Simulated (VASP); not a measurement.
# Ga8TeS7 (Pm) in VASP: further runs

Runs on Ga8TeS7. Level: PBE+D3(BJ). Tasks: single point.

All numbers are computed with VASP 6.6.1; they aren't measurements. Logs are shortened: lines on timing, memory, paths and dates and some standing lists are left out, and cuts for length are marked.

## Step 1: The cell of the first run

The structure is monoclinic, space group Pm (No. 6). The conventional cell has a = 6.309 Å, b = 3.658 Å, c = 15.741 Å, α = 90.00°, β = 90.02°, γ = 90.00°. Within 3.1 Å of Ga (site symmetry m) lie 3 S at 2.35 to 2.36 Å and 1 Ga at 2.45 Å. Within 3.1 Å of Ga (site symmetry m) lie 3 S at 2.36 Å and 1 Ga at 2.45 Å. Within 3.1 Å of Ga (site symmetry m) lie 1 S at 2.32 Å and 1 Ga at 2.44 Å and 2 Te at 2.60 Å. Ga (site symmetry m) has 2 S at 2.34 Å and 1 Ga at 2.45 Å and 1 Te at 2.61 Å within 3.1 Å. Ga (site symmetry m) has 3 S at 2.36 Å and 1 Ga at 2.45 Å within 3.1 Å. Ga (site symmetry m) has 3 S at 2.36 Å and 1 Ga at 2.45 Å within 3.1 Å. Ga (site symmetry m) has 3 S at 2.36 Å and 1 Ga at 2.44 Å within 3.1 Å. Within 3.1 Å of Ga (site symmetry m) lie 3 S at 2.36 Å and 1 Ga at 2.45 Å.

## Step 2: Single point, PBE+D3(BJ)

The input, INCAR:

```
ALGO = Normal ; EDIFF = 1E-6
ENCUT = 520 ; GGA = PE
ISIF = 2 ; ISMEAR = 0
IVDW = 12 ; LASPH = T
LCHARG = T ; LELF = T
LREAL = Auto ; LVHAR = T
LWAVE = F ; NBANDS = 90
NELM = 80 ; PREC = Accurate
SIGMA = 0.02
```

The input, KPOINTS:

```
k-points
0
Gamma
  4 4 1
```

The input, POSCAR:

```
Ga8TeS7
1.0
    7.2930634373     -0.0131814215     -0.0012129948
   -1.8289735798      3.1678751688      0.0000000000
   -0.0026074901     -0.0015054351     15.7405693620
Ga Te S
8 1 7
Direct
    0.1649863235      0.6649863235      0.1666517870
    0.6665255494      0.6665255494      0.1668490816
    0.3420376326      0.3420376326      0.6818691500
    0.8280058239      0.3280058239      0.6800529676
    0.1646110109      0.6646110109      0.3222407054
    0.6669529670      0.6669529670      0.3225896365
    0.3340928725      0.3340928725      0.8367089959
    0.8328976134      0.3328976134      0.8354714054
    0.1701055335      0.6701055335      0.5872301052
    0.6669657556      0.6669657556      0.6135746618
    0.3321810545      0.3321810545      0.1000757497
    0.8317498759      0.3317498759      0.0994060272
    0.1664893108      0.6664893108      0.9034111433
    0.6681844268      0.6681844268      0.9037842971
    0.3326830321      0.3326830321      0.3892788367
    0.8315312175      0.3315312175      0.3908054495
```

Potentials or basis: VASP PAW PBE potentials, release 64 (Ga_d, Te, S).

Run with:

```console
> cat potpaw_PBE.64/Ga_d/POTCAR potpaw_PBE.64/Te/POTCAR potpaw_PBE.64/S/POTCAR > POTCAR
> mpirun -np 1 vasp_std > vasp.out
```

OUTCAR:

```text
EDIFF = 1E-6
   ENCUT = 520
   GGA = PE
   ISIF = 2
   ISMEAR = 0
   IVDW = 12
   LASPH = T
   LREAL = Auto
   NELM = 80
   PREC = Accurate
 IVDW          = 12

 ion  position               nearest neighbor table
   1  0.165  0.665  0.167-  12 2.35  11 2.36  11 2.36   5 2.45
   2  0.667  0.667  0.167-  11 2.36  12 2.36  12 2.36   6 2.45
   3  0.342  0.342  0.682-  10 2.32   7 2.44   9 2.60   9 2.60
   4  0.828  0.328  0.680-  10 2.34  10 2.34   8 2.45   9 2.61
   5  0.165  0.665  0.322-  15 2.36  15 2.36  16 2.36   1 2.45
   6  0.667  0.667  0.323-  15 2.36  16 2.36  16 2.36   2 2.45
   7  0.334  0.334  0.837-  14 2.36  13 2.36  13 2.36   3 2.44
   8  0.833  0.333  0.835-  13 2.36  14 2.36  14 2.36   4 2.45
   9  0.170  0.670  0.587-   3 2.60   3 2.60   4 2.61
  10  0.667  0.667  0.614-   3 2.32   4 2.34   4 2.34
  11  0.332  0.332  0.100-   2 2.36   1 2.36   1 2.36
  12  0.832  0.332  0.099-   1 2.35   2 2.36   2 2.36
  13  0.166  0.666  0.903-   7 2.36   7 2.36   8 2.36
  14  0.668  0.668  0.904-   7 2.36   8 2.36   8 2.36
  15  0.333  0.333  0.389-   6 2.36   5 2.36   5 2.36
  16  0.832  0.332  0.391-   6 2.36   6 2.36   5 2.36

  LATTYP: Found a simple monoclinic cell.
 ALAT       =     6.3093876154
 B/A-ratio  =     0.5797626307
 C/A-ratio  =     2.4947856447
 COS(beta)  =    -0.0003835333

  Lattice vectors:

 A1 = (   5.4640898575,   3.1546937473,  -0.0012129948)
 A2 = (  -1.8289735798,   3.1678751688,   0.0000000000)
 A3 = (  -0.0026074901,  -0.0015054351,  15.7405693620)

Analysis of symmetry for initial positions (statically):
=====================================================================
 Subroutine PRICEL returns:
 Original cell was already a primitive cell.

 Routine SETGRP: Setting up the symmetry group for a
 simple monoclinic supercell.

 Subroutine GETGRP returns: Found  2 space group operations
 (whereof  2 operations were pure point group operations)
 out of a pool of  4 trial point group operations.

The static configuration has the point symmetry C_1h.

Analysis of symmetry for dynamics (positions and initial velocities):
=====================================================================
 Subroutine PRICEL returns:
 Original cell was already a primitive cell.

 Routine SETGRP: Setting up the symmetry group for a
 simple monoclinic supercell.

 Subroutine GETGRP returns: Found  2 space group operations
 (whereof  2 operations were pure point group operations)
 out of a pool of  4 trial point group operations.

The dynamic configuration has the point symmetry C_1h.

 Subroutine INISYM returns: Found  2 space group operations
 (whereof  2 operations are pure point group operations),
 and found     1 'primitive' translations

----------------------------------------------------------------------------------------

                                     Primitive cell

  volume of cell :     363.2830

  direct lattice vectors                    reciprocal lattice vectors
     7.293063437 -0.013181422 -0.001212995     0.137259827  0.079246998  0.000030317
    -1.828973580  3.167875169  0.000000000     0.000571139  0.315998751  0.000030317
    -0.002607490 -0.001505435 15.740569362     0.000010577  0.000006107  0.063530106

  length of vectors
     7.293075450  3.657947162 15.740569650     0.158493999  0.315999269  0.063530107

  position of ions in fractional coordinates (direct lattice)
     0.164986324  0.664986324  0.166651787
     0.666525549  0.666525549  0.166849082
     0.342037633  0.342037633  0.681869150
     0.828005824  0.328005824  0.680052968
     0.164611011  0.664611011  0.322240705
     0.666952967  0.666952967  0.322589636
[... 8 lines left out ...]
     0.332683032  0.332683032  0.389278837
     0.831531218  0.331531218  0.390805450

  ion indices of the primitive-cell ions
   primitive index   ion index
                 1           1
                 2           2
                 3           3
                 4           4
                 5           5
                 6           6
[... 8 lines left out ...]
                15          15
                16          16

----------------------------------------------------------------------------------------

 KPOINTS: k-points

Automatic generation of k-mesh.
 Grid dimensions read from file:
 generate k-points for:    4    4    1

 Generating k-lattice:

  Cartesian coordinates                     Fractional coordinates (reciprocal lattice)
     0.034314957  0.019811749  0.000007579     0.250000000  0.000000000 -0.000000000
     0.000142785  0.078999688  0.000007579    -0.000000000  0.250000000 -0.000000000
     0.000010577  0.000006107  0.063530106     0.000000000  0.000000000  1.000000000

  Length of vectors
     0.039623500  0.078999817  0.063530107

  Shift w.r.t. Gamma in fractional coordinates (k-lattice)
     0.000000000  0.000000000  0.000000000

 Subroutine IBZKPT returns following result:
 ===========================================

 Found      9 irreducible k-points:

 Following reciprocal coordinates:
            Coordinates               Weight
  0.000000  0.000000  0.000000      1.000000
  0.250000  0.000000  0.000000      2.000000
  0.500000  0.000000  0.000000      1.000000
 -0.000000  0.250000  0.000000      4.000000
  0.250000  0.250000  0.000000      2.000000
 -0.250000  0.250000 -0.000000      2.000000
 -0.000000  0.500000  0.000000      1.000000
  0.250000  0.500000  0.000000      2.000000
  0.500000  0.500000  0.000000      1.000000
   k-points           NKPTS =      9   k-points in BZ     NKDIM =      9   number of bands    NBANDS=     90
   number of dos      NEDOS =    301   number of ions     NIONS =     16
   total plane-waves  NPLWV = 181440
   dimension x,y,z NGX =    54 NGY =   28 NGZ =  120
   dimension x,y,z NGXF=   108 NGYF=   56 NGZF=  240
   ions per type =               8   1   7
   NGX,Y,Z   is equivalent  to a cutoff of  12.31, 12.73, 12.67 a.u.
   NGXF,Y,Z  is equivalent  to a cutoff of  24.62, 25.45, 25.35 a.u.
 SYSTEM =  unknown system
   PREC   = accura    normal or accurate (medium, high low for compatibility)
   ISTART =      0    job   : 0-new  1-cont  2-samecut
   ICHARG =      2    charge: 1-file 2-atom 10-const
   ISPIN  =      1    spin polarized calculation?
   LNONCOLLINEAR =      F non collinear calculations
   LSORBIT =      F    spin-orbit coupling
   LASPH  =      T    aspherical Exc in radial PAW
   ENCUT  =  520.0 eV  38.22 Ry    6.18 a.u.  13.56  6.80 29.27*2*pi/ulx,y,z
   NELM   =     80;   NELMIN=  2; NELMDL= -5     # of ELM steps
   EDIFF  = 0.1E-05   stopping-criterion for ELM
   LREAL  =      T    real-space projection
   EDIFFG = 0.1E-04   stopping-criterion for IOM
   NSW    =      0    number of steps for IOM
[... 5 lines left out ...]
   TEBEG  =    0.0;   TEEND  =   0.0 temperature during run
   PSTRESS=    0.0 pullay stress
   NELECT =     152.0000    total number of electrons
   NUPDOWN=      -1.0000    fix difference up-down
   EMIN   =  10.00;   EMAX   =-10.00  energy-range for DOS
   EFERMI =   0.00;   METHOD = LEGACY
   ISMEAR =     0;   SIGMA  =   0.02  broadening in eV -4-tet -1-fermi 0-gaus
   EFERMI_NEDOS =   21; number of points for ismear=-14 and -15
   IALGO  =     38    algorithm
   IMIX   =      4    mixing-type and parameters
     AMIX     =   0.40;   BMIX     =  1.00
     AMIX_MAG =   1.60;   BMIX_MAG =  1.00
  volume/ion in A,a.u.               =      22.71       153.22
  Fermi-wavevector in a.u.,A,eV,Ry     =   1.224450  2.313875 20.398909  1.499277
  Thomas-Fermi vector in A             =   2.359524
   LORBIT       =      0    0 simple, 1 ext, 2 COOP (PROOUT), +10 PAW based schemes
   GGA     = PE    functional components
   LHFCALC =     F    Hartree Fock is set to
   AEXX    =    0.0000 exact exchange contribution
   IVDW    =    12    specifies the selected vdW correction
   LEPSILON=     F    determine dielectric tensor
   LRPA    =     F    only Hartree local field effects (RPA)
 non-spin polarized calculation
 Gauss-broadening in eV      SIGMA  =   0.02
  energy-cutoff  :      520.00
  volume of cell :      363.28
 maximum number of plane-waves:      9814
   NGX = 27   NGY = 13   NGZ = 59

 number of electron     151.9999997 magnetization

 Free energy of the ion-electron system (eV)
  ---------------------------------------------------
  ext. energy  EPLUGINS =         0.00000000
  ---------------------------------------------------
  free energy    TOTEN  =       -64.34038087 eV

  energy without entropy =      -64.34038087  energy(sigma->0) =      -64.34038087

 E-fermi :   4.4515     XC(G=0):  -9.3726

 val. band max:        4.3351018063   @ k =   0.0000   0.0000   0.0000
 cond. band min:       5.3325220008   @ k =   0.0000   0.0000   0.0000
 fundamental gap:      0.9974201945
 Fermi energy:         4.4514846020

 k-point     1 :       0.0000    0.0000    0.0000
  band No.  band energies     occupation
      1     -11.2889      2.00000
      2     -11.2157      2.00000
      3     -11.1691      2.00000
      4     -11.0998      2.00000
      5     -11.0720      2.00000
      6     -11.0405      2.00000
[... 80 lines left out ...]
     87       8.0387      0.00000
     88       8.2425      0.00000

 k-point     2 :       0.2500    0.0000    0.0000
  band No.  band energies     occupation
      1     -11.2699      2.00000
      2     -11.1959      2.00000
      3     -11.1778      2.00000
      4     -11.1014      2.00000
      5     -11.0733      2.00000
      6     -11.0528      2.00000
[... 626 lines left out ...]
     87       8.2696      0.00000
     88       8.2847      0.00000

 k-point     9 :       0.5000    0.5000    0.0000
  band No.  band energies     occupation
      1     -11.2766      2.00000
      2     -11.2755      2.00000
      3     -11.2085      2.00000
      4     -11.2071      2.00000
      5     -11.1021      2.00000
      6     -11.0984      2.00000
[... 80 lines left out ...]
     87       8.5367      0.00000
     88       8.5653      0.00000
 [bands above 88 left out]

------------------------ aborting loop because EDIFF is reached ----------------------------------------

 Edisp (eV)   -4.43764

 E8    (eV) :    -1.8781

  FORCE on cell =-STRESS in cart. coord.  units (eV):
  Direction    XX          YY          ZZ          XY          YZ          ZX
  --------------------------------------------------------------------------------------
  -------------------------------------------------------------------------------------
  Total       0.06860     0.75255     0.17223    -0.59232     0.01399     0.02424
  in kB       0.30256     3.31897     0.75959    -2.61228     0.06171     0.10688
  external pressure =        1.46 kB  Pullay stress =        0.00 kB

 VOLUME and BASIS-vectors are now :
 -----------------------------------------------------------------------------
  energy-cutoff  :      520.00
  volume of cell :      363.28
      direct lattice vectors                 reciprocal lattice vectors
     7.293063437 -0.013181422 -0.001212995     0.137259827  0.079246998  0.000030317
    -1.828973580  3.167875169  0.000000000     0.000571139  0.315998751  0.000030317
    -0.002607490 -0.001505435 15.740569362     0.000010577  0.000006107  0.063530106

 POSITION                                       TOTAL-FORCE (eV/Angst)
 -----------------------------------------------------------------------------------
     -0.01342      2.10417      2.62299        -0.007391     -0.004267      0.013828
      3.64152      2.10243      2.62549        -0.005741     -0.003314      0.014214
      1.86715      1.07800     10.73259         0.018799      0.010854      0.006898
      5.43701      1.02714     10.70342        -0.002913     -0.001682      0.011095
     -0.01588      2.10275      5.07205        -0.004522     -0.002611     -0.009580
      3.64345      2.10355      5.07694        -0.006730     -0.003885     -0.012230
[... 8 lines left out ...]
      1.81679      1.04893      6.12707         0.006365      0.003675     -0.005955
      5.45703      1.03870      6.15049         0.004355      0.002514     -0.003632
 -----------------------------------------------------------------------------------
    total drift:                               -0.009908     -0.005506      0.004149

  FREE ENERGIE OF THE ION-ELECTRON SYSTEM (eV)
  ---------------------------------------------------
  free  energy   TOTEN  =       -68.7780206465 eV

  energy  without entropy=      -68.7780206465  energy(sigma->0) =      -68.77802065
```

Wall time 7.2 min (1 thread of Intel Xeon Platinum 8488C (Sapphire Rapids), shared host); peak memory 0.52 GiB.

Results:

* Free energy: -68.7780 eV
* Pressure: 0.1 GPa
* Largest force: 0.023 eV/Å
* Band gap on the k mesh: 1.00 eV
* Dispersion energy per atom: -0.277 eV

Forces on the atoms (eV/Å):
```
Ga  -0.007 -0.004  0.014
Ga  -0.006 -0.003  0.014
Ga   0.019  0.011  0.007
Ga  -0.003 -0.002  0.011
Ga  -0.005 -0.003 -0.010
Ga  -0.007 -0.004 -0.012
Ga   0.010  0.006 -0.010
Ga   0.005  0.003 -0.010
Te  -0.004 -0.002 -0.005
S   -0.014 -0.008  0.010
S    0.005  0.003 -0.006
S    0.003  0.002  0.009
S   -0.001  0.000 -0.001
S   -0.008 -0.004 -0.003
S    0.006  0.004 -0.006
S    0.004  0.003 -0.004
```

Stress tensor (GPa, compression positive):
```
 0.03 -0.26  0.01
-0.26  0.33  0.01
 0.01  0.01  0.08
```

Caveat: the k points lie up to 0.43 Å⁻¹ apart; spin-orbit coupling is left out, which moves the levels of the heavy elements; an odd mesh through Γ misses points on the zone boundary, where band edges can lie.

## Step 3: Single point, PBE+D3(BJ)

This run uses another cell than the first one, of 22.34 Å³/atom.

The input, INCAR:

```
PREC     = Accurate       # precision mode
ENCUT    = 520            # plane-wave cutoff, eV
EDIFF    = 1E-7           # SCF threshold, eV
ISMEAR   = 0              # smearing method
SIGMA    = 0.1            # smearing width, eV
LREAL    = Auto         
LASPH    = T              # aspherical terms in the spheres
NELM     = 60             # most SCF steps
ALGO     = Normal         # electronic algorithm
ISIF     = 2              # what is computed and relaxed
LWAVE    = F              # write WAVECAR
LCHARG   = F              # write CHGCAR
GGA      = PE             # functional
IVDW     = 12             # dispersion correction
NBANDS   = 90             # bands
```

The input, KPOINTS:

```
Automatic mesh
0
Gamma
  6 6 2
```

The input, POSCAR:

```
Ga8TeS7
1.0
    7.2544466900      0.0000000000      0.0000000000
   -1.8136116700      3.1412675600      0.0000000000
    0.0000000000      0.0000000000     15.6825556000
Ga Te S
8 1 7
Direct
    0.1666666700      0.6666666700      0.1700000000
    0.6666666700      0.6666666700      0.1700000000
    0.3333333300      0.3333333300      0.6700000000
    0.8333333300      0.3333333300      0.6700000000
    0.1666666700      0.6666666700      0.3300000000
    0.6666666700      0.6666666700      0.3300000000
    0.3333333300      0.3333333300      0.8300000000
    0.8333333300      0.3333333300      0.8300000000
    0.1666666700      0.6666666700      0.6000000000
    0.6666666700      0.6666666700      0.6000000000
    0.3333333300      0.3333333300      0.1000000000
    0.8333333300      0.3333333300      0.1000000000
    0.1666666700      0.6666666700      0.9000000000
    0.6666666700      0.6666666700      0.9000000000
    0.3333333300      0.3333333300      0.4000000000
    0.8333333300      0.3333333300      0.4000000000
```

Potentials or basis: VASP PAW PBE potentials, release 64 (Ga_d, Te, S).

Run with:

```console
> cat potpaw_PBE.64/Ga_d/POTCAR potpaw_PBE.64/Te/POTCAR potpaw_PBE.64/S/POTCAR > POTCAR
> mpirun -np 1 vasp_std > vasp.out
```

Run time: 70 min. Hardware: 1 thread of Oxide Virtual Turin-like, shared host; peak memory 0.8 GiB.

The run converged. Its results:

```yaml
Free_energy: -67.9247 eV
Pressure: 1.8 GPa
Largest_force: 4.338 eV/Å
Band_gap_on_the_k_mesh: 1.20 eV (least direct gap 1.29 eV)
Dispersion_energy_per_atom: -0.282 eV
```

Forces on the atoms (eV/Å):
```
Ga  -0.002 -0.001  0.089
Ga   0.000  0.000  0.088
Ga   2.259  1.304  3.146
Ga  -2.310 -1.334  1.745
Ga  -0.014 -0.008 -0.221
Ga   0.013  0.007 -0.187
Ga   0.128  0.074 -0.229
Ga  -0.133 -0.077 -0.134
Te   0.116  0.067 -4.336
S   -0.053 -0.030  0.249
S   -0.001 -0.001  0.260
S    0.002  0.001  0.265
S   -0.048 -0.028 -0.208
S    0.043  0.025 -0.124
S    0.019  0.011 -0.211
S   -0.019 -0.011 -0.190
```

Stress tensor (GPa, compression positive):
```
 2.68 -0.18 -0.05
-0.18  2.89 -0.03
-0.05 -0.03 -0.24
```

Levels at points of the mesh, in eV from the valence-band top:
| k point | band 72 | band 73 | band 74 | band 75 | band 76 | band 77 | band 78 | band 79 | band 80 | band 81 |
| --- | --- | --- | --- | --- | --- | --- | --- | --- | --- | --- |
| (0.00, 0.00, 0.00) | -1.45 | -1.45 | -1.04 | -0.88 | 0.00 | 1.29 | 1.36 | 1.45 | 1.85 | 2.13 |
| (0.50, 0.00, 0.00) | -1.49 | -1.15 | -1.15 | -0.73 | -0.41 | 2.08 | 2.14 | 2.37 | 2.39 | 2.47 |
| (0.00, 0.50, 0.00) | -2.32 | -2.28 | -2.27 | -1.73 | -1.60 | 1.20 | 1.32 | 1.38 | 1.52 | 1.74 |
| (0.50, 0.50, 0.00) | -2.12 | -1.91 | -1.86 | -1.41 | -1.20 | 2.08 | 2.14 | 2.44 | 2.54 | 2.55 |
| (0.00, 0.00, 0.50) | -1.45 | -1.05 | -0.93 | -0.88 | -0.63 | 1.49 | 1.54 | 1.66 | 1.73 | 1.91 |
| (0.50, 0.00, 0.50) | -1.49 | -1.01 | -0.99 | -0.76 | -0.44 | 2.15 | 2.25 | 2.27 | 2.31 | 2.42 |
| (0.00, 0.50, 0.50) | -2.39 | -2.13 | -2.09 | -1.93 | -1.78 | 1.32 | 1.49 | 1.52 | 1.65 | 1.67 |
| (0.50, 0.50, 0.50) | -2.25 | -1.78 | -1.77 | -1.56 | -1.32 | 2.20 | 2.20 | 2.30 | 2.63 | 2.64 |

Caveat: spin-orbit coupling is left out, which moves the levels of the heavy elements; forces of over 1 eV/Å act on the atoms, so gaps and moduli don't describe the material at rest.
